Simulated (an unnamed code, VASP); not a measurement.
## Two plane-wave programs on Sr

Contents of POSCAR:

```
Sr
1.0
    4.3100002207      0.0000000000      0.0000000000
   -2.1550001104      3.7325696814      0.0000000000
    0.0000000000      0.0000000000      7.1733750000
Sr
2
Direct
    0.3333333333      0.6666666667      0.2500000000
    0.6666666667      0.3333333333      0.7500000000
```

Contents of INCAR.step1:

```
SYSTEM = Sr
ALGO = Normal
EDIFF = 1E-4
ENCUT = 520
GGA = PE
ISMEAR = 0
LASPH = .True.
LCHARG = .False.
LREAL = .False.
LWAVE = .True.
NBANDS = 17
NELM = 60
PREC = Accurate
SIGMA = 0.15
```

File INCAR.step2:

```
SYSTEM = Sr
ALGO = Normal
EDIFF = 1E-7
ENCUT = 520
ISIF = 2
ISMEAR = 0
ISTART = 1
LASPH = .True.
LCHARG = .False.
LMIXTAU = .True.
LREAL = .False.
LWAVE = .False.
METAGGA = R2SCAN
NBANDS = 17
NELM = 60
PREC = Accurate
SIGMA = 0.15
```

KPOINTS

```
k-points
0
Gamma
  12 12 8
  0 0 0
```

Input for the unnamed code:

```yaml
crystal:
  lattice:
    - [4.3100002207, 0.0, 0.0]
    - [-2.1550001104, 3.7325696814, 0.0]
    - [0.0, 0.0, 7.173375]
  atoms:
    - { symbol: Sr, position: [0.3333333333, 0.6666666667, 0.25] }
    - { symbol: Sr, position: [0.6666666667, 0.3333333333, 0.75] }
basis:
  ecutwfc: 500
kpoints:
  mp_grid: { grid: [12, 12, 8] }
hamiltonian:
  xc: r2scan
scf:
  occupations: { method: gaussian, width: 0.15 }
output:
  forces: true
  stress: true
  eigenvalues: true
```

Change from the starting cell: strain +0.0175 x Voigt [0, 0, 1, 0, 0, 0], atoms carried along.

Alike in both runs: task single point; functional r2SCAN; k mesh 12 × 12 × 8; occupations gaussian, width 0.15 eV; no spin polarisation.

|  | VASP | unnamed code |
| --- | --- | --- |
| version | VASP 6.6.1 | unnamed code |
| potentials or method | VASP PAW PBE potentials, release 64 (Sr_sv) | scalar-relativistic, plane waves, PAW |
| plane-wave cutoff (eV) | 520 | 500 |
| valence electrons in the cell | 20 | 20 |

```tsv
	VASP	unnamed code	unnamed code less VASP
gap on the k mesh at the Fermi level (eV)	none	none	-
pressure (GPa)	-0.1	-0.1	-0.02
traceless stress, the component that is largest in VASP (GPa)	-0.15	-0.15	-0.002
```

VASP's potentials were made for PBE, not for r2SCAN. A gap of «none» marks a metal or a gap that the smearing closes. With one functional, cell and mesh, what is left measures potentials, basis and numerics.

Time and hardware:

- unnamed code: 23 s of wall time on 1 thread of an Arm Neoverse V1, started by `dft run input.yaml --threads 1 --pin off --max-ram 2560MiB --backend cpu --events-out ev --progress --plain --runs-dir out`.

Each time is that of a single run on a host shared with other jobs, which can slow it. A time includes anything else that the run computed. The unnamed code was a development build. These times show the scale of the cost.
